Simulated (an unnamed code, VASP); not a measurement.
## ZnO in VASP and in the unnamed code

```
Zn O
1.0
     3.23000    0.00000    0.00000
    -1.61500    2.79726    0.00000
     0.00000    0.00000    5.21436
Zn O
2 2
Cartesian
  0.0000 1.8648 2.6074
  1.6150 0.9324 0.0002
  1.6150 0.9324 1.9761
  0.0000 1.8648 4.5833
```

Alike in both runs: functional PBEsol; k mesh 14 × 14 × 8; occupations fermi-dirac, width 0.08 eV; no spin polarisation.

The unnamed code relaxed the structure, and its values are those at the end. VASP's run is a single point on that final structure, the one shown.

|  | VASP | unnamed code |
| --- | --- | --- |
| version | VASP 6.6.1 | unnamed code |
| potentials or method | VASP PAW PBE potentials, release 64 (Zn, O) | PAW with the unnamed code's default frozen-core files, scalar-relativistic |
| plane-wave cutoff (eV) | 520 | 420 |
| valence electrons in the cell | 36 | 36 |

The unnamed code gave:

```
pressure (GPa) : 0.0
```

Task: What did VASP give for the same quantities?

Result: Pressure (GPa): 0.7.

VASP's potentials were made for PBE, not for PBEsol.

Run times:

|  | VASP | unnamed code |
| --- | --- | --- |
| wall time | not given | 55 s |
| run on | 1 core | 1 thread |
| processor | AMD EPYC 9755 | Arm Neoverse V2 |
| launch command | `mpirun -np 1 vasp_std > vasp.out` | `dft run input.yaml --threads 1 --pin off --max-ram 3072MiB --backend cpu --events-out ev --progress --plain --runs-dir out` |

Each run was timed once on a shared host, so it is rough. The unnamed code's time covers its whole relaxation, of 7 steps. The unnamed code was a development build.
